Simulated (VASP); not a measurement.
# HfB2 in VASP: notebook, part 2 of 2

VASP 6.6.1.

## (3) Single point, PBE

Contents of INCAR:

```
SYSTEM = HfB2
PREC = Accurate ; ENCUT = 520
EDIFF = 1E-6 ; ISMEAR = 0
SIGMA = 0.2 ; LREAL = .False.
LASPH = .True. ; NELM = 80
ALGO = Normal ; ISIF = 2
LWAVE = .False. ; LCHARG = .True.
GGA = PE ; LELF = .True.
LVHAR = .True. ; NBANDS = 25
```

Contents of KPOINTS:

```
regular mesh
0
Gamma
  8 6 4
  0 0 0
```

Contents of POSCAR:

```
HfB2
1.0
   -1.5729929496      2.7245037144      0.0000000000
    0.0000000000      0.0000000000      3.4850911159
    4.7189788588      2.7245037086      0.0000000000
Hf B
2 4
Direct
    0.5000000000      0.0000000000      0.5000000000
    0.0000000000      0.0000000000      0.0000000000
    0.5000000000      0.5000000000      0.1666666667
    0.0000000000      0.5000000000      0.6666666667
    0.0000000000      0.5000000000      0.3333333333
    0.5000000000      0.5000000000      0.8333333333
```

Potentials or basis: VASP PAW PBE potentials, release 64 (Hf_pv, B).

Command:

```bash
> cat potpaw_PBE.64/Hf_pv/POTCAR potpaw_PBE.64/B/POTCAR > POTCAR
> mpirun -np 1 vasp_std > vasp.out
```

OUTCAR:

```text
SYSTEM = HfB2
   PREC = Accurate
   ENCUT = 520
   EDIFF = 1E-6
   ISMEAR = 0
   LREAL = .False.
   LASPH = .True.
   NELM = 80
   ISIF = 2
   GGA = PE

 ion  position               nearest neighbor table
   1  0.500  0.000  0.500-   3 2.52   6 2.52   3 2.52   6 2.52   4 2.52   4 2.52   5 2.52   5 2.52
                             4 2.52   5 2.52   4 2.52   5 2.52   2 3.15   2 3.15   2 3.15   2 3.15
   2  0.000  0.000  0.000-   4 2.52   5 2.52   4 2.52   5 2.52   3 2.52   3 2.52   6 2.52   6 2.52
                             3 2.52   6 2.52   3 2.52   6 2.52   1 3.15   1 3.15   1 3.15   1 3.15
   3  0.500  0.500  0.167-   5 1.82   5 1.82   6 1.82   1 2.52   1 2.52   2 2.52   2 2.52   2 2.52
                             2 2.52
   4  0.000  0.500  0.667-   6 1.82   6 1.82   5 1.82   2 2.52   2 2.52   1 2.52   1 2.52   1 2.52
                             1 2.52
   5  0.000  0.500  0.333-   3 1.82   3 1.82   4 1.82   2 2.52   2 2.52   1 2.52   1 2.52   1 2.52
                             1 2.52
   6  0.500  0.500  0.833-   4 1.82   4 1.82   3 1.82   1 2.52   1 2.52   2 2.52   2 2.52   2 2.52
                             2 2.52

  LATTYP: Found a simple orthorhombic cell.
 ALAT       =     3.1459859042
 B/A-ratio  =     1.1077898065
 C/A-ratio  =     1.7320508076

  Lattice vectors:

 A1 = (  -1.5729929496,   2.7245037144,   0.0000000000)
 A2 = (   0.0000000000,   0.0000000000,   3.4850911159)
 A3 = (   4.7189788588,   2.7245037086,   0.0000000000)

Analysis of symmetry for initial positions (statically):
=====================================================================
 Subroutine PRICEL returns following result:

  LATTYP: Found a hexagonal cell.
 ALAT       =     3.1459859042
 C/A-ratio  =     1.1077898065

  Lattice vectors:

 A1 = (   1.5729929546,   2.7245037115,   0.0000000000)
 A2 = (  -3.1459859042,   0.0000000029,   0.0000000000)
 A3 = (   0.0000000000,   0.0000000000,   3.4850911159)

   2 primitive cells build up your supercell.

 Routine SETGRP: Setting up the symmetry group for a
 simple orthorhombic supercell.

 Subroutine GETGRP returns: Found  8 space group operations
 (whereof  8 operations were pure point group operations)
 out of a pool of  8 trial point group operations.

The static configuration has the point symmetry D_2h.

Analysis of symmetry for dynamics (positions and initial velocities):
=====================================================================
 Subroutine PRICEL returns following result:

  LATTYP: Found a hexagonal cell.
 ALAT       =     3.1459859042
 C/A-ratio  =     1.1077898065

  Lattice vectors:

 A1 = (   1.5729929546,   2.7245037115,   0.0000000000)
 A2 = (  -3.1459859042,   0.0000000029,   0.0000000000)
 A3 = (   0.0000000000,   0.0000000000,   3.4850911159)

   2 primitive cells build up your supercell.

 Routine SETGRP: Setting up the symmetry group for a
 simple orthorhombic supercell.

 Subroutine GETGRP returns: Found  8 space group operations
 (whereof  8 operations were pure point group operations)
 out of a pool of  8 trial point group operations.

The dynamic configuration has the point symmetry D_2h.

 Subroutine INISYM returns: Found  8 space group operations
 (whereof  8 operations are pure point group operations),
 and found     2 'primitive' translations

[... 55 lines left out ...]
  0.250000  0.000000  0.000000      2.000000
  0.375000  0.000000  0.000000      2.000000
  0.500000  0.000000  0.000000      1.000000
  0.000000  0.166667  0.000000      2.000000
[... 16 lines left out ...]
  0.250000  0.000000  0.250000      4.000000
  0.375000  0.000000  0.250000      4.000000
 [... further k-points ...]
   k-points           NKPTS =     60   k-points in BZ     NKDIM =     60   number of bands    NBANDS=     25
   number of dos      NEDOS =    301   number of ions     NIONS =      6
   total plane-waves  NPLWV =  28224
   dimension x,y,z NGX =    24 NGY =   28 NGZ =   42
   dimension x,y,z NGXF=    48 NGYF=   56 NGZF=   84
   ions per type =               2   4
   NGX,Y,Z   is equivalent  to a cutoff of  12.68, 13.36, 12.81 a.u.
   NGXF,Y,Z  is equivalent  to a cutoff of  25.37, 26.71, 25.63 a.u.
 SYSTEM =  HfB2
   PREC   = accura    normal or accurate (medium, high low for compatibility)
   ISTART =      0    job   : 0-new  1-cont  2-samecut
   ICHARG =      2    charge: 1-file 2-atom 10-const
   ISPIN  =      1    spin polarized calculation?
   LNONCOLLINEAR =      F non collinear calculations
   LSORBIT =      F    spin-orbit coupling
   LASPH  =      T    aspherical Exc in radial PAW
   ENCUT  =  520.0 eV  38.22 Ry    6.18 a.u.   5.85  6.48 10.13*2*pi/ulx,y,z
   NELM   =     80;   NELMIN=  2; NELMDL= -5     # of ELM steps
   EDIFF  = 0.1E-05   stopping-criterion for ELM
   LREAL  =      F    real-space projection
   EDIFFG = 0.1E-04   stopping-criterion for IOM
   NSW    =      0    number of steps for IOM
   IBRION =     -1    ionic relax: 0-MD 1-quasi-New 2-CG
   NFREE  =      0    steps in history (QN), initial steepest desc. (CG)
   ISIF   =      2    stress and relaxation
   ISYM   =      2    0-nonsym 1-usesym 2-fastsym
   POTIM  = 0.5000    time-step for ionic-motion
   TEBEG  =    0.0;   TEEND  =   0.0 temperature during run
   PSTRESS=    0.0 pullay stress
   NELECT =      32.0000    total number of electrons
   NUPDOWN=      -1.0000    fix difference up-down
   EMIN   =  10.00;   EMAX   =-10.00  energy-range for DOS
   EFERMI =   0.00;   METHOD = LEGACY
   ISMEAR =     0;   SIGMA  =   0.20  broadening in eV -4-tet -1-fermi 0-gaus
   EFERMI_NEDOS =   21; number of points for ismear=-14 and -15
   IALGO  =     38    algorithm
   IMIX   =      4    mixing-type and parameters
     AMIX     =   0.40;   BMIX     =  1.00
     AMIX_MAG =   1.60;   BMIX_MAG =  1.00
  volume/ion in A,a.u.               =       9.96        67.19
  Fermi-wavevector in a.u.,A,eV,Ry     =   1.329522  2.512431 24.050034  1.767628
  Thomas-Fermi vector in A             =   2.458678
   LORBIT       =      0    0 simple, 1 ext, 2 COOP (PROOUT), +10 PAW based schemes
   GGA     = PE    functional components
   LHFCALC =     F    Hartree Fock is set to
   AEXX    =    0.0000 exact exchange contribution
   IVDW    =     0    specifies the selected vdW correction
   LEPSILON=     F    determine dielectric tensor
   LRPA    =     F    only Hartree local field effects (RPA)
 non-spin polarized calculation
 Gauss-broadening in eV      SIGMA  =   0.20
  energy-cutoff  :      520.00
  volume of cell :       59.74
 maximum number of plane-waves:      1632
 NGX is ok and might be reduce to    24

 number of electron      31.9999998 magnetization

 Free energy of the ion-electron system (eV)
  ---------------------------------------------------
  ext. energy  EPLUGINS =         0.00000000
  ---------------------------------------------------
  free energy    TOTEN  =       -52.80342592 eV

  energy without entropy =      -52.79230183  energy(sigma->0) =      -52.79786387

 E-fermi :   7.6372     XC(G=0): -12.5719

 val. band max:        7.5970362051   @ k =   0.3750   0.1667   0.0000
 cond. band min:       7.6905987967   @ k =   0.1250   0.5000   0.0000
 fundamental gap:      0.0935625916
 Fermi energy:         7.6372477046

 k-point     1 :       0.0000    0.0000    0.0000
  band No.  band energies     occupation
      1     -23.2772      2.00000
      2     -23.0262      2.00000
      3     -22.8962      2.00000
      4     -22.7081      2.00000
      5     -22.5353      2.00000
      6     -22.5327      2.00000
[... 661 lines left out ...]
     24      13.8049      0.00000
     25      14.1937      0.00000

 [... further k-points ...]

------------------------ aborting loop because EDIFF is reached ----------------------------------------

  FORCE on cell =-STRESS in cart. coord.  units (eV):
  Direction    XX          YY          ZZ          XY          YZ          ZX
  --------------------------------------------------------------------------------------
  -------------------------------------------------------------------------------------
  Total       -0.1158907     -0.2814569      0.0282960      0.1433845      0.0000000     -0.0000000
  in kB       -3.1079286     -7.5480401      0.7588357      3.8452493      0.0000000     -0.0000000
  external PRESSURE =      -3.2990443 kB  Pullay stress =       0.0000000 kB

 VOLUME and BASIS-vectors are now :
 -----------------------------------------------------------------------------
  energy-cutoff  :      520.00
  volume of cell :       59.74
      direct lattice vectors                 reciprocal lattice vectors
    -1.572992950  2.724503714  0.000000000    -0.158932689  0.275279493  0.000000000
     0.000000000  0.000000000  3.485091116     0.000000000  0.000000000  0.286936544
     4.718978859  2.724503709  0.000000000     0.158932689  0.091759831  0.000000000

 POSITION                                       TOTAL-FORCE (eV/Angst)
 -----------------------------------------------------------------------------------
      1.57299      2.72450      0.00000        -0.000000      0.000000      0.000000
      0.00000      0.00000      0.00000        -0.000000     -0.000000      0.000000
      0.00000      1.81634      1.74255        -0.021606     -0.012475     -0.000000
      3.14599      1.81634      1.74255        -0.021606     -0.012475      0.000000
      1.57299      0.90817      1.74255         0.021606      0.012475      0.000000
      3.14599      3.63267      1.74255         0.021606      0.012475     -0.000000
 -----------------------------------------------------------------------------------
    total drift:                               -0.000000     -0.000000      0.000000

  FREE ENERGIE OF THE ION-ELECTRON SYSTEM (eV)
  ---------------------------------------------------
  free  energy   TOTEN  =       -52.8034259159 eV

  energy  without entropy=      -52.7923018283  energy(sigma->0) =      -52.79786387
```

It took 68 s on 1 thread of Intel Xeon Platinum 8488C (Sapphire Rapids), shared host; peak memory 0.21 GiB.

Results:

* Free energy: -52.8034 eV
* Pressure: -0.3 GPa
* Largest force: 0.025 eV/Å
* Band gap on the k mesh: zero (bands 16 and 17 overlap by 1.21 eV)

Forces on the atoms (eV/Å):
```
Hf   0.000  0.000  0.000
Hf   0.000  0.000  0.000
B   -0.022 -0.012  0.000
B   -0.022 -0.012  0.000
B    0.022  0.012  0.000
B    0.022  0.012  0.000
```

Stress tensor (GPa, compression positive):
```
-0.31  0.38  0.00
 0.38 -0.75  0.00
 0.00  0.00  0.08
```

Levels at points of the mesh, in eV from the Fermi level:
```
           k point  band 12  band 13  band 14  band 15  band 16  band 17  band 18  band 19  band 20  band 21
(0.00, 0.00, 0.00)    -3.00    -2.90    -2.90    -2.86    -2.79     2.09     2.70     3.99     3.99     4.63
(0.50, 0.00, 0.00)    -6.14    -3.58    -3.58    -0.76    -0.76     0.40     0.40     1.12     1.12     5.77
(0.00, 0.50, 0.00)    -4.70    -2.69    -1.20    -1.20     0.30     0.30     0.99     0.99     2.22     3.96
(0.50, 0.50, 0.00)    -5.24    -4.11    -4.11    -3.04    -3.04     4.17     4.17     5.50     5.50     5.55
(0.00, 0.00, 0.50)    -3.57    -3.09    -3.09    -2.26    -2.26     2.06     2.06     3.28     3.28     3.71
(0.50, 0.00, 0.50)    -4.11    -3.44    -3.44    -2.86    -2.86     2.09     2.09     2.70     2.70     5.53
(0.00, 0.50, 0.50)    -5.09    -3.84    -3.84    -1.74    -1.74     2.71     2.71     2.82     2.82     3.18
(0.50, 0.50, 0.50)    -4.96    -4.70    -4.70    -2.69    -2.69     3.96     3.96     4.12     4.12     6.20
```

Caveat: spin-orbit coupling is left out, which moves the levels of the heavy elements.

## (4) Single point, PBE

Contents of INCAR:

```
SYSTEM = HfB2
ALGO = Normal ; EDIFF = 1E-7
ENCUT = 520 ; GGA = PE
ISIF = 2 ; ISMEAR = 0
LASPH = .True. ; LCHARG = .False.
LREAL = .False. ; LWAVE = .False.
NBANDS = 25 ; NELM = 80
PREC = Accurate ; SIGMA = 0.2
```

Contents of KPOINTS:

```
k-points
0
Gamma
  8 6 4
  0 0 0
```

Contents of POSCAR:

```
HfB2
1.0
   -1.5705455916      2.7209214398      0.0001677015
    0.0002930211      0.0004143087      3.4873689377
    4.7227071062      2.7273822039      0.0007271196
Hf B
2 4
Direct
    0.5000190838      0.0000750444      0.4999805820
    0.0000129103      0.0000450996     -0.0000000642
    0.5000132593      0.5000184899      0.1666700823
   -0.0000517128      0.5000489001      0.6667180318
   -0.0000236006      0.4998817830      0.3332945757
    0.5000300600      0.4999306829      0.8333367923
```

Command:

```bash
> cat potpaw_PBE.64/Hf_pv/POTCAR potpaw_PBE.64/B/POTCAR > POTCAR
> mpirun -np 1 vasp_std > vasp.out
```

It took 2.5 min on 1 thread of Intel Xeon Platinum 8488C (Sapphire Rapids), shared host; peak memory 0.26 GiB.

Results (log left out):

| Item | Value |
| --- | --- |
| Free energy | -52.8036 eV |
| Pressure | -0.4 GPa |
| Largest force | 0.028 eV/Å |
| Band gap on the k mesh | zero (bands 16 and 17 overlap by 1.21 eV) |

Forces on the atoms (eV/Å):
```
Hf   0.003  0.000 -0.006
Hf   0.000  0.000 -0.004
B   -0.019 -0.012  0.000
B   -0.026 -0.011 -0.001
B    0.022  0.015  0.006
B    0.020  0.009  0.004
```

Stress tensor (GPa, compression positive):
```
-0.49 -0.16 -0.05
-0.16 -0.44 -0.06
-0.05 -0.06 -0.18
```

Levels at points of the mesh, in eV from the Fermi level:
```csv
k point,band 14,band 15,band 16,band 17,band 18,band 19
"(0.00, 0.00, 0.00)",-2.88,-2.85,-2.79,2.10,2.71,3.98
"(0.50, 0.00, 0.00)",-3.58,-0.76,-0.76,0.40,0.40,1.10
"(0.00, 0.50, 0.00)",-1.20,-1.20,0.30,0.32,0.97,1.01
"(0.50, 0.50, 0.00)",-4.10,-3.05,-3.04,4.16,4.16,5.48
"(0.00, 0.00, 0.50)",-3.07,-2.26,-2.26,2.06,2.06,3.29
"(0.50, 0.00, 0.50)",-3.44,-2.86,-2.86,2.08,2.08,2.69
"(0.00, 0.50, 0.50)",-3.82,-1.74,-1.74,2.73,2.73,2.84
"(0.50, 0.50, 0.50)",-4.70,-2.68,-2.68,3.95,3.95,4.11
```

Caveat: spin-orbit coupling is left out, which moves the levels of the heavy elements.

## (5) Single point, PBE

This run uses another cell than the first one, of 9.96 Å³/atom.

Contents of INCAR:

```
SYSTEM = HfB2
PREC = Accurate ; ENCUT = 520
EDIFF = 1E-6 ; ISMEAR = 0
SIGMA = 0.1 ; LREAL = .False.
LASPH = .True. ; NELM = 100
ALGO = Normal ; ISIF = 2
LWAVE = .False. ; LCHARG = .False.
GGA = PE ; NBANDS = 15
```

Contents of KPOINTS:

```
regular mesh
0
Gamma
  18 18 14
  0 0 0
```

Contents of POSCAR:

```
HfB2
1.0
    3.1459859042     -0.0000000029      0.0000000000
   -1.5729929496      2.7245037144      0.0000000000
    0.0000000000      0.0000000000      3.4850911159
Hf B
1 2
Direct
    0.0000000000      0.0000000000      0.0000000000
    0.3333333333      0.6666666667      0.5000000000
    0.6666666667      0.3333333333      0.5000000000
```

Potentials or basis: VASP PAW PBE potentials, release 64 (Hf_pv, B).

Command:

```bash
> cat potpaw_PBE.64/Hf_pv/POTCAR potpaw_PBE.64/B/POTCAR > POTCAR
> mpirun -np 1 vasp_std > vasp.out
```

OUTCAR:

```text
SYSTEM = HfB2
   PREC = Accurate
   ENCUT = 520
   EDIFF = 1E-6
   ISMEAR = 0
   LREAL = .False.
   LASPH = .True.
   NELM = 100
   ISIF = 2
   GGA = PE

 ion  position               nearest neighbor table
   1  0.000  0.000  0.000-   2 2.52   3 2.52   2 2.52   3 2.52   2 2.52   2 2.52   3 2.52   3 2.52
                             3 2.52   3 2.52   2 2.52   2 2.52
   2  0.333  0.667  0.500-   3 1.82   3 1.82   3 1.82   1 2.52   1 2.52   1 2.52   1 2.52   1 2.52
                             1 2.52
   3  0.667  0.333  0.500-   2 1.82   2 1.82   2 1.82   1 2.52   1 2.52   1 2.52   1 2.52   1 2.52
                             1 2.52

[... 632 lines left out ...]
  --------------------------------------------------------------------------------------
  -------------------------------------------------------------------------------------
  Total       -0.0854828     -0.0854828     -0.0349822      0.0000000      0.0000000     -0.0000000
  in kB       -4.5849138     -4.5849138     -1.8762878      0.0000000      0.0000000     -0.0000000
  external PRESSURE =      -3.6820385 kB  Pullay stress =       0.0000000 kB

 VOLUME and BASIS-vectors are now :
 -----------------------------------------------------------------------------
  energy-cutoff  :      520.00
  volume of cell :       29.87
      direct lattice vectors                 reciprocal lattice vectors
     3.145985904 -0.000000003  0.000000000     0.317865379  0.183519662  0.000000000
    -1.572992950  2.724503714  0.000000000     0.000000000  0.367039324  0.000000000
     0.000000000  0.000000000  3.485091116     0.000000000  0.000000000  0.286936544

 POSITION                                       TOTAL-FORCE (eV/Angst)
 -----------------------------------------------------------------------------------
      0.00000      0.00000      0.00000         0.000000      0.000000      0.000000
      0.00000      1.81634      1.74255        -0.000000      0.000000      0.000000
      1.57299      0.90817      1.74255         0.000000     -0.000000      0.000000
 -----------------------------------------------------------------------------------
    total drift:                               -0.000000      0.000000      0.000000

  FREE ENERGIE OF THE ION-ELECTRON SYSTEM (eV)
  ---------------------------------------------------
  free  energy   TOTEN  =       -26.4005429496 eV

  energy  without entropy=      -26.3987969970  energy(sigma->0) =      -26.39966997
```

Run time: 82 s. Hardware: 1 thread of Intel Xeon Platinum 8488C (Sapphire Rapids), shared host; peak memory 0.25 GiB.

Results:

```yaml
Free_energy: -26.4005 eV
Pressure: -0.4 GPa
Band_gap_on_the_k_mesh: zero (bands 8 and 9 overlap by 1.24 eV)
```

Caveat: spin-orbit coupling is left out, which moves the levels of the heavy elements.

## (6) Overview

```tsv
cell	k mesh	smearing	gap on the mesh (eV)	pressure (GPa)	largest force (eV/Å)
a = 3.140, b = 3.140, c = 3.480 Å, angles 90.0, 90.0, 120.0°, 3 atoms, atomic positions A	6 × 6 × 6	gaussian 0.1 eV	none	1.2	-
a = 3.146, b = 3.485, c = 5.449 Å, 6 atoms, atomic positions B	8 × 6 × 4	gaussian 0.2 eV	none	-0.3	0.02
a = 3.142, b = 3.487, c = 5.454 Å, 6 atoms, atomic positions C	8 × 6 × 4	gaussian 0.2 eV	none	-0.4	0.03
a = 3.146, b = 3.146, c = 3.485 Å, angles 90.0, 90.0, 120.0°, 3 atoms, atomic positions A	18 × 18 × 14	gaussian 0.1 eV	none	-0.4	-
```

Alike in all rows: task single point; level PBE; potentials or basis VASP PAW PBE potentials, release 64 (Hf_pv, B); no spin polarisation; cutoff (eV) 520.

Caveats: some runs use coarse meshes; spin-orbit coupling is left out, which moves the levels of the heavy elements.

Total energies depend on the potentials used, so only differences within one code and one set of settings carry meaning.

The gap in the log of VASP goes by the Fermi energy; the results here count the filled bands.